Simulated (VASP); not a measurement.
Input of a VASP 6.6.1 run:

INCAR

```
  PREC = Accurate
  ENCUT = 520
  EDIFF = 1E-7
  ISMEAR = -1
  SIGMA = 0.05
  LREAL = False
  LASPH = True
  NELM = 100
  ALGO = Normal
  ISIF = 2
  LWAVE = False
  LCHARG = False
  GGA = PE
  NBANDS = 11
```

File KPOINTS:

```
regular mesh
0
Gamma
  10 10 10
```

File POSCAR:

```
BAs
1.0
    0.0000000000      2.3885000000      2.3885000000
    2.3885000000      0.0000000000      2.3885000000
    2.3885000000      2.3885000000      0.0000000000
As B
1 1
Direct
    0.7496230000      0.7495860000      0.7316970000
    0.0033120000     -0.0222670000     -0.0148580000
```

Potentials or basis: VASP PAW PBE potentials, release 64 (As, B).

Launch:

```sh
$ cat potpaw_PBE.64/As/POTCAR potpaw_PBE.64/B/POTCAR > POTCAR
$ mpirun -np 1 vasp_std > vasp.out
```

(1) Estimate the pressure.

(2) Estimate the band gap on the k mesh.

(3) Predict the largest force.

Results:

(1) 3.7 GPa.

(2) 0.65 eV (least direct gap 2.40 eV).

(3) 1.009 eV/Å.

Caveat: the cell differs from its parent crystal (atoms moved at random); the cell stands under pressure; semilocal functionals underestimate gaps, and a narrow one can read as zero; forces of over 1 eV/Å act on the atoms, so gaps and moduli don't describe the material at rest.

The PBE single point behind this (2 atoms in its input) took 4.7 min (wall time) on one MPI rank of Intel Xeon 8259CL. The host was shared with other jobs.
